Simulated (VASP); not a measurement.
AlGaN2:

```
Al N Ga
1.0
     2.92257    0.00000    0.00000
     0.00000    2.92257    0.00000
     0.00000    0.00000    4.13723
Al N Ga
1 2 1
Direct
  0.00000 0.00000 0.00000
  0.00000 0.00000 0.50000
  0.50000 0.50000 0.00000
  0.50000 0.50000 0.50000
```

Program: VASP 6.6.1. Alike in all runs: task single point; no spin polarisation; cell as given; smearing gaussian 0.01 eV.

Order these runs on this cell by their band gap on the k mesh, lowest first.
A. level LDA; potentials or basis VASP PAW LDA potentials, release 64 (Al, N, Ga_d); k mesh 4 × 4 × 4; cutoff (eV) 600
B. level r2SCAN; potentials or basis VASP PAW PBE potentials, release 64 (Al, N, Ga_d); k mesh 4 × 4 × 4; cutoff (eV) 660
C. level PBE; potentials or basis VASP PAW PBE potentials, release 64 (Al, N, Ga_d); k mesh 8 × 8 × 6; cutoff (eV) 600
D. level PBEsol; potentials or basis VASP PAW PBE potentials, release 64 (Al, N, Ga_d); k mesh 2 × 2 × 2; cutoff (eV) 600

D (0.78 eV), A (0.95 eV), C (1.17 eV), B (1.70 eV).

Caveats: some runs use coarse meshes; semilocal functionals underestimate gaps, and a narrow one can read as zero (at least some runs).

A k mesh can miss the band edges.

Wall time of the runs with 4 atoms in the input: PBEsol single point, 14 s; LDA single point, 20 s; PBE single point, 60 s; r2SCAN single point, 99 s. They ran on one MPI rank of Intel Xeon 8259CL. Launch command: `mpirun -np 1 vasp_std > vasp.out`. The times give a sense of scale, and aren't a controlled comparison. The hosts were shared with other jobs, which can slow a run.
